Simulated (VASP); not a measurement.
# NaScSe2 (P1) in VASP: relaxation of cell and atoms with PBEsol

Aim: the relaxation of cell and atoms of NaScSe2 with PBEsol.

All numbers are computed with VASP 6.6.1; they aren't measurements. Logs are shortened: lines on timing, memory, paths and dates and some standing lists are left out, and cuts for length are marked.

### Step 1. The cell of the first run

The typed cell holds 8 atoms: a = 3.952 Å, b = 8.031 Å, c = 5.389 Å, α = 89.44°, β = 89.87°, γ = 90.02°.

### Step 2. Relaxation of cell and atoms, PBEsol

File INCAR:

```
SYSTEM = NaScSe2
ALGO = Normal
EDIFF = 1E-7
EDIFFG = -0.01
ENCUT = 600
GGA = PS
IBRION = 2
ISIF = 3
ISMEAR = -1
LASPH = .True.
LCHARG = .False.
LREAL = .False.
LWAVE = .False.
NELM = 100
NSW = 100
PREC = Accurate
SIGMA = 0.05
```

File KPOINTS:

```
k-points
0
Gamma
  4 2 4
  0 0 0
```

File POSCAR:

```
NaScSe2
1.0
    3.9518253909     -0.0006000135      0.0043704729
   -0.0012000270      8.0304132353      0.0392444548
    0.0059667043      0.0267888693      5.3886526466
Na Se Sc
2 4 2
Direct
   -0.0201922743      0.0073269623     -0.0005339910
   -0.0195070481      0.4951205389      0.0064682556
   -0.0329788874     -0.0076745115      0.4995232543
    0.5017819417      0.2440413314      0.0039617406
   -0.0002164202      0.5003610960      0.4820259596
    0.5125486046      0.7436423979      0.0113955850
    0.4745858152      0.2414297377      0.5034197441
    0.4931753910      0.7478137938      0.5134042470
```

Potentials or basis: VASP PAW PBE potentials, release 64 (Na_pv, Se, Sc_sv).

The run is started by

```bash
> cat potpaw_PBE.64/Na_pv/POTCAR potpaw_PBE.64/Se/POTCAR potpaw_PBE.64/Sc_sv/POTCAR > POTCAR
> mpirun -np 1 vasp_std > vasp.out
```

OUTCAR:

```text
SYSTEM = NaScSe2
   EDIFF = 1E-7
   EDIFFG = -0.01
   ENCUT = 600
   GGA = PS
   IBRION = 2
   ISIF = 3
   ISMEAR = -1
   LASPH = .True.
   LREAL = .False.
   NELM = 100
   NSW = 100
   PREC = Accurate

 ion  position               nearest neighbor table
   1  0.980  0.007  0.999-   4 2.68   3 2.70   3 2.70
   2  0.980  0.495  0.006-   5 2.56   6 2.72   4 2.76
   3  0.967  0.992  0.500-   1 2.70   1 2.70   8 2.71   7 2.79   7 2.83   8 2.86
   4  0.502  0.244  0.004-   1 2.68   7 2.69   7 2.70   2 2.76
   5  1.000  0.500  0.482-   2 2.56   8 2.79   7 2.80   8 2.83   7 2.94
   6  0.513  0.744  0.011-   8 2.68   8 2.71   2 2.72
   7  0.475  0.241  0.503-   4 2.69   4 2.70   3 2.79   5 2.80   3 2.83   5 2.94
   8  0.493  0.748  0.513-   6 2.68   6 2.71   3 2.71   5 2.79   5 2.83   3 2.86

  LATTYP: Found a triclinic cell.
 ALAT       =     6.6754060140
 B/A-ratio  =     0.5919981264
 C/A-ratio  =     1.2029993683
 COS(alpha) =     0.0002958588
 COS(beta)  =     0.0081329516
 COS(gamma) =     0.5902121461

  Lattice vectors:

 A1 = (   3.9458586866,  -0.0273888828,  -5.3842821737)
 A2 = (   3.9518253909,  -0.0006000135,   0.0043704729)
 A3 = (   0.0012000270,  -8.0304132353,  -0.0392444548)

Analysis of symmetry for initial positions (statically):
=====================================================================
 Subroutine PRICEL returns:
 Original cell was already a primitive cell.

 Routine SETGRP: Setting up the symmetry group for a
 triclinic supercell.

 Subroutine GETGRP returns: Found  1 space group operations
 (whereof  1 operations were pure point group operations)
 out of a pool of  2 trial point group operations.

The static configuration has the point symmetry C_1 .

Analysis of symmetry for dynamics (positions and initial velocities):
=====================================================================
 Subroutine PRICEL returns:
 Original cell was already a primitive cell.

 Routine SETGRP: Setting up the symmetry group for a
 triclinic supercell.

 Subroutine GETGRP returns: Found  1 space group operations
 (whereof  1 operations were pure point group operations)
 out of a pool of  2 trial point group operations.

The dynamic configuration has the point symmetry C_1 .

 Subroutine INISYM returns: Found  1 space group operations
 (whereof  1 operations are pure point group operations),
 and found     1 'primitive' translations

----------------------------------------------------------------------------------------

                                     Primitive cell

  volume of cell :     171.0034

  direct lattice vectors                    reciprocal lattice vectors
     3.951825391 -0.000600013  0.004370473     0.253047934  0.000039185 -0.000280388
    -0.001200027  8.030413235  0.039244455     0.000019592  0.124529621 -0.000619102
     0.005966704  0.026788869  5.388652647    -0.000205378 -0.000906956  0.185579882

  length of vectors
     3.951827853  8.030509218  5.388722538     0.253048092  0.124531162  0.185582212

  position of ions in fractional coordinates (direct lattice)
     0.979807726  0.007326962  0.999466009
     0.980492952  0.495120539  0.006468256
     0.967021113  0.992325489  0.499523254
     0.501781942  0.244041331  0.003961741
     0.999783580  0.500361096  0.482025960
     0.512548605  0.743642398  0.011395585
     0.474585815  0.241429738  0.503419744
     0.493175391  0.747813794  0.513404247

  ion indices of the primitive-cell ions
   primitive index   ion index
                 1           1
                 2           2
                 3           3
                 4           4
                 5           5
                 6           6
                 7           7
                 8           8

----------------------------------------------------------------------------------------

 KPOINTS: k-points

Automatic generation of k-mesh.
 Grid dimensions read from file:
 generate k-points for:    4    2    4

 Generating k-lattice:

  Cartesian coordinates                     Fractional coordinates (reciprocal lattice)
     0.063261983  0.000009796 -0.000070097     0.250000000  0.000000000  0.000000000
     0.000009796  0.062264811 -0.000309551    -0.000000000  0.500000000  0.000000000
    -0.000051344 -0.000226739  0.046394970     0.000000000  0.000000000  0.250000000

  Length of vectors
     0.063262023  0.062265581  0.046395553

  Shift w.r.t. Gamma in fractional coordinates (k-lattice)
     0.000000000  0.000000000  0.000000000

 Subroutine IBZKPT returns following result:
 ===========================================

 Found     20 irreducible k-points:

 Following reciprocal coordinates:
            Coordinates               Weight
  0.000000  0.000000  0.000000      1.000000
  0.250000  0.000000 -0.000000      2.000000
  0.500000  0.000000 -0.000000      1.000000
 -0.000000  0.500000 -0.000000      1.000000
  0.250000  0.500000 -0.000000      2.000000
  0.500000  0.500000 -0.000000      1.000000
[... 12 lines left out ...]
  0.250000  0.500000  0.500000      2.000000
  0.500000  0.500000  0.500000      1.000000
   k-points           NKPTS =     20   k-points in BZ     NKDIM =     20   number of bands    NBANDS=     36
   number of dos      NEDOS =    301   number of ions     NIONS =      8
   total plane-waves  NPLWV =  98304
   dimension x,y,z NGX =    32 NGY =   64 NGZ =   48
   dimension x,y,z NGXF=    64 NGYF=  128 NGZF=   96
   ions per type =               2   4   2
   NGX,Y,Z   is equivalent  to a cutoff of  13.46, 13.25, 14.81 a.u.
   NGXF,Y,Z  is equivalent  to a cutoff of  26.92, 26.50, 29.62 a.u.
 SYSTEM =  NaScSe2
   PREC   = accura    normal or accurate (medium, high low for compatibility)
   ISTART =      0    job   : 0-new  1-cont  2-samecut
   ICHARG =      2    charge: 1-file 2-atom 10-const
   ISPIN  =      1    spin polarized calculation?
   LNONCOLLINEAR =      F non collinear calculations
   LSORBIT =      F    spin-orbit coupling
   LASPH  =      T    aspherical Exc in radial PAW
   ENCUT  =  600.0 eV  44.10 Ry    6.64 a.u.   7.89 16.04 10.76*2*pi/ulx,y,z
   NELM   =    100;   NELMIN=  2; NELMDL= -5     # of ELM steps
   EDIFF  = 0.1E-06   stopping-criterion for ELM
   LREAL  =      F    real-space projection
   EDIFFG = -.1E-01   stopping-criterion for IOM
   NSW    =    100    number of steps for IOM
   IBRION =      2    ionic relax: 0-MD 1-quasi-New 2-CG
   NFREE  =      1    steps in history (QN), initial steepest desc. (CG)
   ISIF   =      3    stress and relaxation
   ISYM   =      2    0-nonsym 1-usesym 2-fastsym
   POTIM  = 0.5000    time-step for ionic-motion
   TEBEG  =    0.0;   TEEND  =   0.0 temperature during run
   PSTRESS=    0.0 pullay stress
   NELECT =      60.0000    total number of electrons
   NUPDOWN=      -1.0000    fix difference up-down
   EMIN   =  10.00;   EMAX   =-10.00  energy-range for DOS
   EFERMI =   0.00;   METHOD = LEGACY
   ISMEAR =    -1;   SIGMA  =   0.05  broadening in eV -4-tet -1-fermi 0-gaus
   EFERMI_NEDOS =   21; number of points for ismear=-14 and -15
   IALGO  =     38    algorithm
   IMIX   =      4    mixing-type and parameters
     AMIX     =   0.40;   BMIX     =  1.00
     AMIX_MAG =   1.60;   BMIX_MAG =  1.00
  volume/ion in A,a.u.               =      21.38       144.25
  Fermi-wavevector in a.u.,A,eV,Ry     =   1.154668  2.182005 18.140068  1.333257
  Thomas-Fermi vector in A             =   2.291302
   LORBIT       =      0    0 simple, 1 ext, 2 COOP (PROOUT), +10 PAW based schemes
   GGA     = PS    functional components
   LHFCALC =     F    Hartree Fock is set to
   AEXX    =    0.0000 exact exchange contribution
   IVDW    =     0    specifies the selected vdW correction
   LEPSILON=     F    determine dielectric tensor
   LRPA    =     F    only Hartree local field effects (RPA)
 conjugate gradient relaxation of ions
 non-spin polarized calculation
  energy-cutoff  :      600.00
  volume of cell :      171.00
 maximum number of plane-waves:      5728
   NGX = 15   NGY = 33   NGZ = 21

--------------------------------------- Ionic step        1  -------------------------------------------

 number of electron      60.0000000 magnetization

 Free energy of the ion-electron system (eV)
  ---------------------------------------------------
  ext. energy  EPLUGINS =         0.00000000
  ---------------------------------------------------
  free energy    TOTEN  =       -42.26731233 eV

  energy without entropy =      -42.25521202  energy(sigma->0) =      -42.26126217

------------------------ aborting loop because EDIFF is reached ----------------------------------------

  FORCE on cell =-STRESS in cart. coord.  units (eV):
  Direction    XX          YY          ZZ          XY          YZ          ZX
  --------------------------------------------------------------------------------------
  -------------------------------------------------------------------------------------
  Total       -0.0206424     -0.6696022      0.9040546     -0.0516615     -0.2347824     -0.0048603
  in kB       -0.1934043     -6.2736848      8.4703332     -0.4840306     -2.1997401     -0.0455376
  external PRESSURE =       0.6677480 kB  Pullay stress =       0.0000000 kB
[... 107 lines left out ...]
  FREE ENERGIE OF THE ION-ELECTRON SYSTEM (eV)
  ---------------------------------------------------
  free  energy   TOTEN  =       -42.4018819419 eV

  energy  without entropy=      -42.3876602097  energy(sigma->0) =      -42.39477108

[... ionic steps 4 to 20 ...]

--------------------------------------- Ionic step       21  -------------------------------------------

 number of electron      60.0000005 magnetization

------------------------ aborting loop because EDIFF is reached ----------------------------------------

  FORCE on cell =-STRESS in cart. coord.  units (eV):
  Direction    XX          YY          ZZ          XY          YZ          ZX
  --------------------------------------------------------------------------------------
  -------------------------------------------------------------------------------------
  Total       -0.0164604     -0.0245846      0.0054304      0.0241117     -0.0008764     -0.0009672
  in kB       -0.1552574     -0.2318867      0.0512209      0.2274264     -0.0082666     -0.0091228
  external PRESSURE =      -0.1119744 kB  Pullay stress =       0.0000000 kB
[... 69 lines left out ...]
  energy  without entropy=      -42.4213784742  energy(sigma->0) =      -42.42821025

--------------------------------------- Ionic step       23  -------------------------------------------

 number of electron      60.0000005 magnetization

 Free energy of the ion-electron system (eV)
  ---------------------------------------------------
  ext. energy  EPLUGINS =         0.00000000
  ---------------------------------------------------
  free energy    TOTEN  =       -42.43506383 eV

  energy without entropy =      -42.42139318  energy(sigma->0) =      -42.42822850

 E-fermi :   3.1707     XC(G=0):  -9.7952

 val. band max:        3.1394902942   @ k =   0.0000   0.0000   0.0000
 cond. band min:       3.1710147947   @ k =   0.0000   0.0000   0.2500
 fundamental gap:      0.0315245005
 Fermi energy:         3.1706977107

 k-point     1 :       0.0000    0.0000    0.0000
  band No.  band energies     occupation
      1     -46.7592      2.00000
      2     -46.7575      2.00000
      3     -25.5093      2.00000
      4     -25.4725      2.00000
      5     -25.4725      2.00000
      6     -25.4671      2.00000
[... 804 lines left out ...]
  FREE ENERGIE OF THE ION-ELECTRON SYSTEM (eV)
  ---------------------------------------------------
  free  energy   TOTEN  =       -42.4350638268 eV

  energy  without entropy=      -42.4213931825  energy(sigma->0) =      -42.42822850

 reached required accuracy - stopping structural energy minimisation
```

Wall time 34 min (1 thread of Intel Xeon Platinum 8488C (Sapphire Rapids), shared host); peak memory 0.4 GiB.

What came out:

| Property | Result |
| --- | --- |
| Free energy | -42.4351 eV |
| Relaxed volume | 21.23 Å³/atom |
| Relaxed cell | a = 3.960 Å, b = 7.920 Å, c = 5.414 Å, α = 90.00°, β = 90.00°, γ = 89.99° |
| Space group after relaxing (to 0.1 Å) | P4/mmm (No. 123) |
| Energy gained by relaxing | 21.0 meV/atom |
| Ionic steps | 23 |
| Pressure after relaxing | 0.0 GPa |
| Largest force after relaxing | 0.010 eV/Å |
| Band gap on the k mesh | zero (bands 30 and 31 overlap by 0.10 eV) |

Forces in eV/Å, atoms in the order of the input:
```
Na  -0.001  0.000  0.003
Na  -0.003  0.001  0.001
Se   0.003  0.002  0.001
Se   0.002 -0.002  0.000
Se  -0.001  0.003  0.002
Se   0.002  0.001  0.001
Sc  -0.009  0.000 -0.004
Sc   0.007 -0.006 -0.003
```

Step by step:
```
step  energy change (eV)  largest force (eV/Å)  pressure (GPa)  volume (Å³)
   1              0.0000                0.9635            0.07       171.00
   2             -0.0980                0.4394           -0.31       171.22
   3             -0.1346                0.2448           -0.57       171.46
   4             -0.1511                0.2197            0.29       169.20
   5             -0.1516                0.2162            0.48       168.73
   6             -0.1612                0.0923            0.11       169.67
   7             -0.1623                0.0694           -0.06       170.12
   8             -0.1643                0.0536           -0.03       169.97
   9             -0.1656                0.0426            0.02       169.73
  10             -0.1665                0.0383            0.04       169.76
  11             -0.1665                0.0377            0.04       169.77
  12             -0.1669                0.0283           -0.08       170.07
  13             -0.1670                0.0249           -0.12       170.19
  14             -0.1673                0.0203           -0.06       170.00
  15             -0.1675                0.0162            0.00       169.81
  16             -0.1674                0.0286            0.13       169.44
  17             -0.1675                0.0186            0.04       169.70
  18             -0.1676                0.0155            0.02       169.77
  19             -0.1677                0.0139            0.00       169.82
  20             -0.1677                0.0135           -0.03       169.92
  21             -0.1677                0.0131           -0.01       169.86
  22             -0.1677                0.0110            0.00       169.84
  23             -0.1678                0.0098            0.00       169.82
```

Final structure:
```cif
data_structure
_symmetry_space_group_name_H-M 'P 1'
_symmetry_Int_Tables_number 1
_cell_length_a 3.9602
_cell_length_b 7.9197
_cell_length_c 5.4144
_cell_angle_alpha 90.005
_cell_angle_beta 90.002
_cell_angle_gamma 89.992
_cell_volume 169.82
loop_
_atom_site_label
_atom_site_type_symbol
_atom_site_fract_x
_atom_site_fract_y
_atom_site_fract_z
_atom_site_occupancy
Na1 Na 0.98876 0.99651 0.00204 1
Na2 Na 0.98886 0.49651 0.00218 1
Se1 Se 0.98835 0.99641 0.50205 1
Se2 Se 0.48874 0.24654 0.00243 1
Se3 Se 0.98864 0.49639 0.50214 1
Se4 Se 0.48856 0.74651 0.00235 1
Sc1 Sc 0.48969 0.24656 0.50328 1
Sc2 Sc 0.48758 0.74664 0.50319 1
```

Caveat: the k points lie up to 0.40 Å⁻¹ apart in the final cell; semilocal functionals underestimate gaps, and a narrow one can read as zero; the PAW data sets were made with another functional, which shifts forces and pressure a little.

The gap in the log of VASP goes by the Fermi energy; the results here count the filled bands.